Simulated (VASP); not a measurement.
# MoS2 in VASP: settings compared

Aim: see how the results for MoS2 move with the level of theory and the settings. Levels: PBEsol+U, LDA. Tasks: single point.

All numbers are computed with VASP 6.6.1; they aren't measurements. Logs are shortened: lines on timing, memory, paths and dates and some standing lists are left out, and cuts for length are marked.

### 1 The cell of the first run

It takes space group R3m (No. 160, trigonal). The conventional cell has a = 3.160 Å, b = 3.160 Å, c = 18.450 Å, α = 90.00°, β = 90.00°, γ = 120.00°. Within 3.2 Å of Mo (site symmetry 3m) lie 6 S at 2.39 Å and 6 Mo at 3.16 Å. S (site symmetry 3m) has 3 Mo at 2.39 Å and 7 S at 3.08 to 3.16 Å within 3.2 Å. S (site symmetry 3m) has 3 Mo at 2.39 Å and 7 S at 3.08 to 3.16 Å within 3.2 Å.

### 2 Single point, PBEsol+U

Contents of INCAR:

```
SYSTEM = MoS2
ALGO     = Normal         ! electronic algorithm
EDIFF    = 1E-6           ! SCF threshold, eV
ENCUT    = 520            ! plane-wave cutoff, eV
GGA      = PS             ! functional
ISIF     = 2              ! what is computed and relaxed
ISMEAR   = -1             ! smearing method
LASPH    = .TRUE.         ! aspherical terms in the spheres
LCHARG   = .FALSE.        ! write CHGCAR
LDAU     = .TRUE.         ! DFT+U
LDAUJ    = 0 0          
LDAUL    = 2 -1           ! shell
LDAUPRINT= 1            
LDAUTYPE = 2            
LDAUU    = 2 0            ! U, eV
LMAXMIX  = 4              ! l up to which the mixer works
LREAL    = .FALSE.        ! projectors in reciprocal space
LWAVE    = .FALSE.        ! write WAVECAR
NBANDS   = 20             ! bands
NELM     = 150            ! most SCF steps
PREC     = Accurate       ! precision mode
SIGMA    = 0.05           ! smearing width, eV
```

Contents of KPOINTS:

```
k-points
0
G
  10 10 10
  0 0 0
```

Contents of POSCAR:

```
MoS2
1.0
    1.5800000000      0.9122134253      6.1500000000
   -1.5800000000      0.9122134253      6.1500000000
    0.0000000000     -1.8244268506      6.1500000000
Mo S
1 2
Direct
    0.0000000000      0.0000000000      0.0000000000
    0.4170000000      0.4170000000      0.4170000000
    0.2500000000      0.2500000000      0.2500000000
```

Potentials or basis: VASP PAW PBE potentials, release 64 (Mo_sv, S).

The run is started by

```console
$ cat potpaw_PBE.64/Mo_sv/POTCAR potpaw_PBE.64/S/POTCAR > POTCAR
$ mpirun -np 1 vasp_std > vasp.out
```

OUTCAR:

```text
SYSTEM = MoS2
   EDIFF = 1E-6
   ENCUT = 520
   GGA = PS
   ISIF = 2
   ISMEAR = -1
   LASPH = .TRUE.
   LREAL = .FALSE.
   NELM = 150
   PREC = Accurate

 ion  position               nearest neighbor table
   1  0.000  0.000  0.000-   3 2.39   3 2.39   3 2.39   2 2.39   2 2.39   2 2.39
   2  0.417  0.417  0.417-   1 2.39   1 2.39   1 2.39
   3  0.250  0.250  0.250-   1 2.39   1 2.39   1 2.39

  LATTYP: Found a trigonal (rhomboedric) cell.
 ALAT       =     6.4149071181
 COS(alpha) =     0.8786713335

  Lattice vectors:

 A1 = (   1.5800000000,   0.9122134253,   6.1500000000)
 A2 = (  -1.5800000000,   0.9122134253,   6.1500000000)
 A3 = (   0.0000000000,  -1.8244268506,   6.1500000000)

Analysis of symmetry for initial positions (statically):
=====================================================================
 Subroutine PRICEL returns:
 Original cell was already a primitive cell.

 Routine SETGRP: Setting up the symmetry group for a
 trigonal (rhombohedral) supercell.

 Subroutine GETGRP returns: Found  6 space group operations
 (whereof  6 operations were pure point group operations)
 out of a pool of 12 trial point group operations.

The static configuration has the point symmetry C_3v.

Analysis of symmetry for dynamics (positions and initial velocities):
=====================================================================
 Subroutine PRICEL returns:
 Original cell was already a primitive cell.

 Routine SETGRP: Setting up the symmetry group for a
 trigonal (rhombohedral) supercell.

 Subroutine GETGRP returns: Found  6 space group operations
 (whereof  6 operations were pure point group operations)
 out of a pool of 12 trial point group operations.

The dynamic configuration has the point symmetry C_3v.

 Subroutine INISYM returns: Found  6 space group operations
 (whereof  6 operations are pure point group operations),
 and found     1 'primitive' translations

----------------------------------------------------------------------------------------

                                     Primitive cell

  volume of cell :      53.1839

  direct lattice vectors                    reciprocal lattice vectors
     1.580000000  0.912213425  6.150000000     0.316455696  0.182705781  0.054200542
    -1.580000000  0.912213425  6.150000000    -0.316455696  0.182705781  0.054200542
     0.000000000 -1.824426851  6.150000000     0.000000000 -0.365411563  0.054200542

  length of vectors
     6.414907118  6.414907118  6.414907118     0.369409406  0.369409406  0.369409406

  position of ions in fractional coordinates (direct lattice)
     0.000000000  0.000000000  0.000000000
     0.417000000  0.417000000  0.417000000
     0.250000000  0.250000000  0.250000000

  ion indices of the primitive-cell ions
   primitive index   ion index
                 1           1
                 2           2
                 3           3

----------------------------------------------------------------------------------------

 KPOINTS: k-points

Automatic generation of k-mesh.
 Grid dimensions read from file:
 generate k-points for:   10   10   10

 Generating k-lattice:

  Cartesian coordinates                     Fractional coordinates (reciprocal lattice)
     0.031645570  0.018270578  0.005420054     0.100000000  0.000000000  0.000000000
    -0.031645570  0.018270578  0.005420054     0.000000000  0.100000000  0.000000000
     0.000000000 -0.036541156  0.005420054     0.000000000  0.000000000  0.100000000

  Length of vectors
     0.036940941  0.036940941  0.036940941

  Shift w.r.t. Gamma in fractional coordinates (k-lattice)
     0.000000000  0.000000000  0.000000000

 Subroutine IBZKPT returns following result:
 ===========================================

 Found    116 irreducible k-points:

 Following reciprocal coordinates:
            Coordinates               Weight
  0.000000  0.000000  0.000000      1.000000
  0.100000 -0.000000  0.000000      6.000000
  0.200000 -0.000000  0.000000      6.000000
  0.300000 -0.000000 -0.000000      6.000000
  0.400000 -0.000000 -0.000000      6.000000
  0.500000 -0.000000 -0.000000      3.000000
[... 16 lines left out ...]
  0.300000  0.300000  0.000000      6.000000
  0.400000  0.300000  0.000000     12.000000
 [... further k-points ...]
   k-points           NKPTS =    116   k-points in BZ     NKDIM =    116   number of bands    NBANDS=     20
   number of dos      NEDOS =    301   number of ions     NIONS =      3
   total plane-waves  NPLWV = 110592
   dimension x,y,z NGX =    48 NGY =   48 NGZ =   48
   dimension x,y,z NGXF=    96 NGYF=   96 NGZF=   96
   ions per type =               1   2
   NGX,Y,Z   is equivalent  to a cutoff of  12.44, 12.44, 12.44 a.u.
   NGXF,Y,Z  is equivalent  to a cutoff of  24.88, 24.88, 24.88 a.u.
 SYSTEM =  MoS2
   PREC   = accura    normal or accurate (medium, high low for compatibility)
   ISTART =      0    job   : 0-new  1-cont  2-samecut
   ICHARG =      2    charge: 1-file 2-atom 10-const
   ISPIN  =      1    spin polarized calculation?
   LNONCOLLINEAR =      F non collinear calculations
   LSORBIT =      F    spin-orbit coupling
   LASPH  =      T    aspherical Exc in radial PAW
   ENCUT  =  520.0 eV  38.22 Ry    6.18 a.u.  11.93 11.93 11.93*2*pi/ulx,y,z
   NELM   =    150;   NELMIN=  2; NELMDL= -5     # of ELM steps
   EDIFF  = 0.1E-05   stopping-criterion for ELM
   LREAL  =      F    real-space projection
   EDIFFG = 0.1E-04   stopping-criterion for IOM
   NSW    =      0    number of steps for IOM
   IBRION =     -1    ionic relax: 0-MD 1-quasi-New 2-CG
   NFREE  =      0    steps in history (QN), initial steepest desc. (CG)
   ISIF   =      2    stress and relaxation
   ISYM   =      2    0-nonsym 1-usesym 2-fastsym
   POTIM  = 0.5000    time-step for ionic-motion
   TEBEG  =    0.0;   TEEND  =   0.0 temperature during run
   PSTRESS=    0.0 pullay stress
   NELECT =      26.0000    total number of electrons
   NUPDOWN=      -1.0000    fix difference up-down
   EMIN   =  10.00;   EMAX   =-10.00  energy-range for DOS
   EFERMI =   0.00;   METHOD = LEGACY
   ISMEAR =    -1;   SIGMA  =   0.05  broadening in eV -4-tet -1-fermi 0-gaus
   EFERMI_NEDOS =   21; number of points for ismear=-14 and -15
   IALGO  =     38    algorithm
   IMIX   =      4    mixing-type and parameters
     AMIX     =   0.40;   BMIX     =  1.00
     AMIX_MAG =   1.60;   BMIX_MAG =  1.00
  volume/ion in A,a.u.               =      17.73       119.63
  Fermi-wavevector in a.u.,A,eV,Ry     =   1.289652  2.437089 22.629252  1.663203
  Thomas-Fermi vector in A             =   2.421532
   LORBIT       =      0    0 simple, 1 ext, 2 COOP (PROOUT), +10 PAW based schemes
 LDA+U is selected, type is set to LDAUTYPE =  2
   angular momentum for each species LDAUL =     2   -1
   U (eV)           for each species LDAUU =   2.0  0.0
   J (eV)           for each species LDAUJ =   0.0  0.0
   GGA     = PS    functional components
   LHFCALC =     F    Hartree Fock is set to
   AEXX    =    0.0000 exact exchange contribution
   IVDW    =     0    specifies the selected vdW correction
   LEPSILON=     F    determine dielectric tensor
   LRPA    =     F    only Hartree local field effects (RPA)
 non-spin polarized calculation
  energy-cutoff  :      520.00
  volume of cell :       53.18
 maximum number of plane-waves:      1448
   NGX = 23   NGY = 23   NGZ = 23

atom =   1  type =  1  l = 2

 onsite density matrix

spin component  1

  0.4005 -0.0000  0.0000  0.0007  0.0000
 -0.0000  0.3906 -0.0000  0.0000  0.0007
  0.0000 -0.0000  0.4240  0.0000 -0.0000
  0.0007  0.0000  0.0000  0.3906 -0.0000
  0.0000  0.0007 -0.0000 -0.0000  0.4005

spin component  2

  0.4005 -0.0000  0.0000  0.0007  0.0000
 -0.0000  0.3906 -0.0000  0.0000  0.0007
  0.0000 -0.0000  0.4240  0.0000 -0.0000
  0.0007  0.0000  0.0000  0.3906 -0.0000
  0.0000  0.0007 -0.0000 -0.0000  0.4005

 occupancies and eigenvectors

  o =  0.3906  v = -0.0000  0.9978 -0.0000  0.0000 -0.0664  0.0000  0.0000  0.0000  0.0000  0.0000      0.0000  0.0000  0.0000  0.0000  0.0000  0.0000  0.0000  0.0000  0.0000  0.0000
  o =  0.3906  v =  0.0000  0.0000  0.0000  0.0000  0.0000 -0.0000  0.9978 -0.0000  0.0000 -0.0664      0.0000  0.0000  0.0000  0.0000  0.0000  0.0000  0.0000  0.0000  0.0000  0.0000
  o =  0.3906  v =  0.0000  0.0000  0.0000  0.0000  0.0000 -0.0664 -0.0000 -0.0000  0.9978  0.0000      0.0000  0.0000  0.0000  0.0000  0.0000  0.0000  0.0000  0.0000  0.0000  0.0000
  o =  0.3906  v = -0.0664 -0.0000 -0.0000  0.9978  0.0000  0.0000  0.0000  0.0000  0.0000  0.0000      0.0000  0.0000  0.0000  0.0000  0.0000  0.0000  0.0000  0.0000  0.0000  0.0000
  o =  0.4005  v =  0.0001 -0.0664 -0.0000  0.0000 -0.9978  0.0000  0.0000  0.0000  0.0000  0.0000      0.0000  0.0000  0.0000  0.0000  0.0000  0.0000  0.0000  0.0000  0.0000  0.0000
  o =  0.4005  v =  0.0000  0.0000  0.0000  0.0000  0.0000  0.0001 -0.0664 -0.0000  0.0000 -0.9978      0.0000  0.0000  0.0000  0.0000  0.0000  0.0000  0.0000  0.0000  0.0000  0.0000
  o =  0.4005  v =  0.9978  0.0000  0.0000  0.0664  0.0001  0.0000  0.0000  0.0000  0.0000  0.0000      0.0000  0.0000  0.0000  0.0000  0.0000  0.0000  0.0000  0.0000  0.0000  0.0000
  o =  0.4005  v =  0.0000  0.0000  0.0000  0.0000  0.0000  0.9978  0.0000  0.0000  0.0664  0.0001      0.0000  0.0000  0.0000  0.0000  0.0000  0.0000  0.0000  0.0000  0.0000  0.0000
  o =  0.4240  v =  0.0000  0.0000  0.0000  0.0000  0.0000 -0.0000  0.0000 -1.0000 -0.0000  0.0000      0.0000  0.0000  0.0000  0.0000  0.0000  0.0000  0.0000  0.0000  0.0000  0.0000
  o =  0.4240  v = -0.0000  0.0000 -1.0000 -0.0000  0.0000  0.0000  0.0000  0.0000  0.0000  0.0000      0.0000  0.0000  0.0000  0.0000  0.0000  0.0000  0.0000  0.0000  0.0000  0.0000

 number of electron      25.9999998 magnetization

 Free energy of the ion-electron system (eV)
  ---------------------------------------------------
  ext. energy  EPLUGINS =         0.00000000
  ---------------------------------------------------
  free energy    TOTEN  =       -21.03885082 eV

  energy without entropy =      -21.03884966  energy(sigma->0) =      -21.03885024

 E-fermi :   8.0291     XC(G=0): -11.0057

 val. band max:        7.6175873018   @ k =   0.5000   0.5000   0.5000
 cond. band min:       8.5509960965   @ k =  -0.2000   0.2000   0.0000
 fundamental gap:      0.9334087947
 Fermi energy:         8.0290501059

 k-point     1 :       0.0000    0.0000    0.0000
  band No.  band energies     occupation
      1     -54.0352      2.00000
      2     -28.2260      2.00000
      3     -27.9985      2.00000
      4     -27.9985      2.00000
      5      -7.5300      2.00000
      6      -5.7758      2.00000
[... 12 lines left out ...]
     19      15.6291      0.00000
     20      15.9701      0.00000

 k-point     2 :       0.1000   -0.0000    0.0000
  band No.  band energies     occupation
      1     -54.0312      2.00000
      2     -28.2181      2.00000
      3     -28.0386      2.00000
      4     -28.0076      2.00000
      5      -7.3722      2.00000
      6      -5.7274      2.00000
[... 12 lines left out ...]
     19      16.0303      0.00000
     20      16.2958      0.00000

 k-point     3 :       0.2000   -0.0000    0.0000
  band No.  band energies     occupation
      1     -54.0207      2.00000
      2     -28.1974      2.00000
      3     -28.1425      2.00000
      4     -28.0313      2.00000
      5      -6.9330      2.00000
      6      -5.5924      2.00000
[... 12 lines left out ...]
     19      16.1587      0.00000
     20      16.5853      0.00000

 k-point     4 :       0.3000   -0.0000   -0.0000
  band No.  band energies     occupation
      1     -54.0077      2.00000
      2     -28.2686      2.00000
      3     -28.1716      2.00000
      4     -28.0604      2.00000
      5      -6.3187      2.00000
      6      -5.4064      2.00000
[... 429 lines left out ...]
 k-point    23 :       0.3000    0.3000    0.0000
  band No.  band energies     occupation
      1     -54.0077      2.00000
      2     -28.2686      2.00000
      3     -28.1717      2.00000
      4     -28.0604      2.00000
      5      -6.2713      2.00000
      6      -5.4743      2.00000
[... 12 lines left out ...]
     19      15.4072      0.00000
     20      16.1252      0.00000

 k-point    24 :       0.4000    0.3000    0.0000
  band No.  band energies     occupation
      1     -54.0004      2.00000
      2     -28.3214      2.00000
      3     -28.1573      2.00000
      4     -28.0939      2.00000
      5      -5.8749      2.00000
      6      -5.3577      2.00000
[... 12 lines left out ...]
     19      15.1944      0.00000
     20      16.1079      0.00000

 [... further k-points ...]
[... 5 lines left out ...]
  --------------------------------------------------------------------------------------
  -------------------------------------------------------------------------------------
  Total        0.1591103      0.1591103      1.1791682      0.0000000      0.0000000     -0.0000000
  in kB        4.7932365      4.7932365     35.5227363      0.0000000      0.0000000     -0.0000000
  external PRESSURE =      15.0364031 kB  Pullay stress =       0.0000000 kB

 VOLUME and BASIS-vectors are now :
 -----------------------------------------------------------------------------
  energy-cutoff  :      520.00
  volume of cell :       53.18
      direct lattice vectors                 reciprocal lattice vectors
     1.580000000  0.912213425  6.150000000     0.316455696  0.182705781  0.054200542
    -1.580000000  0.912213425  6.150000000    -0.316455696  0.182705781  0.054200542
     0.000000000 -1.824426851  6.150000000     0.000000000 -0.365411563  0.054200542

 POSITION                                       TOTAL-FORCE (eV/Angst)
 -----------------------------------------------------------------------------------
      0.00000      0.00000      0.00000         0.000000      0.000000      0.086722
      0.00000      0.00000      7.69365         0.000000     -0.000000      0.305521
      0.00000      0.00000      4.61250         0.000000      0.000000     -0.392244
 -----------------------------------------------------------------------------------
    total drift:                                0.000000     -0.000000      0.000076

  FREE ENERGIE OF THE ION-ELECTRON SYSTEM (eV)
  ---------------------------------------------------
  free  energy   TOTEN  =       -21.0388508156 eV

  energy  without entropy=      -21.0388496621  energy(sigma->0) =      -21.03885024
```

It took 3.1 min on 1 thread of Intel Xeon 6975P-C (Granite Rapids), shared host; peak memory 0.37 GiB.

What came out:

* Free energy: -21.0389 eV
* Pressure: 1.5 GPa
* Largest force: 0.392 eV/Å
* Band gap on the k mesh: 0.93 eV (least direct gap 1.94 eV)

Forces in eV/Å, atoms in the order of the input:
```
Mo   0.000  0.000  0.087
S    0.000  0.000  0.306
S    0.000  0.000 -0.392
```

Eigenvalues of the final occupation matrices:
```csv
site,spin,trace,eigenvalues
site 1 d,1,2.01,0.39 0.39 0.40 0.40 0.42
site 1 d,2,2.01,0.39 0.39 0.40 0.40 0.42
```

Caveat: the PAW data sets were made with another functional, which shifts forces and pressure a little.

### 3 Single point, PBEsol+U

Contents of INCAR:

```
SYSTEM = MoS2
ALGO = Normal
EDIFF = 1E-7
ENCUT = 520
GGA = PS
ISIF = 2
ISMEAR = -1
LASPH = .True.
LCHARG = .True.
LDAU = .True.
LDAUJ = 0 0
LDAUL = 2 -1
LDAUPRINT = 1
LDAUTYPE = 2
LDAUU = 4 0
LELF = .True.
LMAXMIX = 4
LREAL = .False.
LVHAR = .True.
LWAVE = .False.
NBANDS = 20
NELM = 150
PREC = Accurate
SIGMA = 0.05
```

Contents of KPOINTS:

```
k-points
0
Gamma
  10 10 10
  0 0 0
```

POSCAR is that of step 2.

Potentials or basis: VASP PAW PBE potentials, release 64 (Mo_sv, S).

The run is started by

```console
$ cat potpaw_PBE.64/Mo_sv/POTCAR potpaw_PBE.64/S/POTCAR > POTCAR
$ mpirun -np 1 vasp_std > vasp.out
```

Wall time 2.9 min (1 thread of Intel Xeon 6975P-C (Granite Rapids), shared host); peak memory 0.38 GiB.

It converged, with:

* Free energy: -18.6429 eV
* Pressure: 2.8 GPa
* Largest force: 0.537 eV/Å
* Band gap on the k mesh: 0.95 eV (least direct gap 1.90 eV)

Forces on the atoms (eV/Å):
```
Mo   0.000  0.000  0.087
S    0.000  0.000  0.449
S    0.000  0.000 -0.537
```

Stress tensor (GPa, compression positive):
```
1.73 0.00 0.00
0.00 1.73 0.00
0.00 0.00 4.92
```

Levels at points of the mesh, in eV from the valence-band top:
```
           k point  band 11  band 12  band 13  band 14  band 15  band 16
(0.00, 0.00, 0.00)    -2.26    -1.29    -1.20     2.07     2.07     2.48
(0.50, 0.00, 0.00)    -2.34    -1.69    -1.56     1.66     2.02     3.48
(0.50, 0.50, 0.00)    -2.92    -1.87    -1.39     1.61     2.14     3.01
(0.50, 0.50, 0.50)    -2.24    -2.24     0.00     2.16     2.16     2.35
```

Eigenvalues of the final occupation matrices:
```
    site  spin  trace               eigenvalues
site 1 d     1   1.98  0.38 0.38 0.39 0.39 0.42
site 1 d     2   1.98  0.38 0.38 0.39 0.39 0.42
```

Caveat: the PAW data sets were made with another functional, which shifts forces and pressure a little. A k mesh can miss the band edges.

### 4 Single point, PBEsol+U

Contents of INCAR:

```
ALGO = Normal
EDIFF = 1E-6
ENCUT = 520
GGA = PS
ISIF = 2
ISMEAR = -1
LASPH = True
LCHARG = True
LDAU = True
LDAUJ = 0 0
LDAUL = 2 -1
LDAUPRINT = 1
LDAUTYPE = 2
LDAUU = 6 0
LELF = True
LMAXMIX = 4
LREAL = False
LVHAR = True
LWAVE = False
NBANDS = 20
NELM = 150
PREC = Accurate
SIGMA = 0.05
```

Contents of KPOINTS:

```
k-points
0
Gamma
  10 10 10
```

POSCAR is that of step 3.

The run is started by

```console
$ cat potpaw_PBE.64/Mo_sv/POTCAR potpaw_PBE.64/S/POTCAR > POTCAR
$ mpirun -np 1 vasp_std > vasp.out
```

It took 3 min on 1 thread of Intel Xeon 6975P-C (Granite Rapids), shared host; peak memory 0.38 GiB.

Results (log left out):

* Free energy: -16.2582 eV
* Pressure: 4.2 GPa
* Largest force: 0.694 eV/Å
* Band gap on the k mesh: 0.98 eV (least direct gap 1.83 eV)

Forces on the atoms (eV/Å):
```
Mo   0.000  0.000  0.088
S    0.000  0.000  0.607
S    0.000  0.000 -0.694
```

Stress tensor (GPa, compression positive):
```
3.14 0.00 0.00
0.00 3.14 0.00
0.00 0.00 6.37
```

Levels at points of the mesh, in eV from the valence-band top:
```tsv
k point	band 10	band 11	band 12	band 13	band 14	band 15	band 16	band 17
(0.00, 0.00, 0.00)	-2.19	-2.19	-1.28	-1.20	2.12	2.12	2.51	2.51
(0.50, 0.00, 0.00)	-3.94	-2.31	-1.68	-1.56	1.73	2.03	3.51	3.64
(0.50, 0.50, 0.00)	-3.87	-2.89	-1.86	-1.40	1.69	2.16	3.05	4.07
(0.50, 0.50, 0.50)	-3.40	-2.16	-2.16	0.00	2.21	2.21	2.38	2.38
```

Eigenvalues of the final occupation matrices:
```csv
site,spin,trace,eigenvalues
site 1 d,1,1.96,0.38 0.38 0.39 0.39 0.43
site 1 d,2,1.96,0.38 0.38 0.39 0.39 0.43
```

Caveat: the cell stands under pressure; the PAW data sets were made with another functional, which shifts forces and pressure a little.

(Part 1 of 2 ends here.)
